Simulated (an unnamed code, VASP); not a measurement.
## One calculation of Co2PdO4, two programs

Contents of INCAR:

```
PREC = Accurate
ENCUT = 640
EDIFF = 1E-6
ISMEAR = -1
SIGMA = 0.05
LREAL = False
LASPH = True
NELM = 300
ALGO = Normal
ISIF = 2
LWAVE = False
LCHARG = True
ISPIN = 2
MAGMOM = 0 0 0 0 2 -1 0
LORBIT = 11
LMAXMIX = 4
LDIPOL = True
IDIPOL = 3
DIPOL = 0.5 0.5 0.500
GGA = PE
LVHAR = True
LVACPOTAV = True
NBANDS = 39
GGA_COMPAT = False
NELMDL = -8
AMIX = 0.1
BMIX = 1E-4
AMIX_MAG = 0.4
BMIX_MAG = 1E-4
KPAR = 4
```

Contents of KPOINTS:

```
Automatic mesh
0
Gamma
  11 11 1
```

The input POSCAR:

```
Co2PdO4
1.0
    2.8449990154      0.0000000000      0.0000000000
   -1.4224995077      2.4638414211      0.0000000000
    0.0000000000      0.0000000000     22.9095160000
O Co Pd
4 2 1
Direct
    0.0000000000      0.0000000000      0.3273748778
    0.6666666667      0.3333333333      0.4124712194
    0.6666666667      0.3333333333      0.5875287806
    0.3333333333      0.6666666667      0.6726251222
    0.3333333333      0.6666666667      0.3699230486
    0.0000000000      0.0000000000      0.6300769514
    0.6666666667      0.3333333333      0.5000000000
```

Contents of input.yaml:

```yaml
crystal:
  lattice:
    - [2.8449990154, 0.0, 0.0]
    - [-1.4224995077, 2.4638414211, 0.0]
    - [0.0, 0.0, 22.909516]
  atoms:
    - { symbol: O, position: [0.0, 0.0, 0.3273748778] }
    - { symbol: Co, position: [0.3333333333, 0.6666666667, 0.3699230486], spin: 2.0 }
    - { symbol: O, position: [0.6666666667, 0.3333333333, 0.4124712194] }
    - { symbol: Pd, position: [0.6666666667, 0.3333333333, 0.5] }
    - { symbol: O, position: [0.6666666667, 0.3333333333, 0.5875287806] }
    - { symbol: Co, position: [0.0, 0.0, 0.6300769514], spin: -1.0 }
    - { symbol: O, position: [0.3333333333, 0.6666666667, 0.6726251222] }
hamiltonian:
  xc: pbe
  pseudopotentials: { kind: paw }
magnetization:
  spin_polarized: true
kpoints:
  mp_grid: { grid: [11, 11, 1] }
scf:
  occupations: { method: fermi_dirac, width: 0.05 }
output:
  forces: true
  eigenvalues: true
  write_density: true
  write_potential: true
  elf: true
  volumetric_format: npy
efield:
  axis: 3
  dipole_correction: true
  ramp_width: 0.04
```

Alike in both runs: task single point; functional PBE; k mesh 11 × 11 × 1; occupations fermi-dirac, width 0.05 eV; collinear spin.

|  | VASP | unnamed code |
| --- | --- | --- |
| version | VASP 6.6.1 | unnamed code |
| potentials or method | VASP PAW PBE potentials, release 64 (O, Co, Pd) | unnamed-code PAW |
| plane-wave cutoff (eV) | 640 | 420 |
| valence electrons in the cell | 52 | 76 |

The unnamed code gave:

| Item | Value |
| --- | --- |
| gap on the k mesh at the Fermi level (eV) | none |
| rms of the force components (eV/Å) | 0.582 |
| net moment per atom (μB) | 0.00 |
| size of the moment on the site where the two differ most (μB) | 0.36 |
| work function, face that differs most (eV) | 7.66 |

Problem. Estimate VASP's values.

Solution. gap on the k mesh at the Fermi level (eV): none; rms of the force components (eV/Å): 0.573; net moment per atom (μB): 0.00; size of the moment on the site where the two differ most (μB): 0.38; work function, face that differs most (eV): 7.72.

Site moments also hang on the region over which each program counts them. A gap of «none» marks a metal or a gap that the smearing closes. VASP's potentials hold 52 valence electrons a cell and the unnamed code's 76, so a difference there can come from the potentials and not from the codes.

Cost of the runs:

- unnamed code: 16 s of wall time on 4 threads of an Arm Neoverse V2, started by `dft run input.yaml --threads 4 --pin off --max-ram 11264MiB --backend cpu --events-out ev --progress --plain --runs-dir out`.

Each run was timed once on a shared host, so it is rough. A time includes anything else that the run computed. The unnamed code was a development build. These times show the scale of the cost.
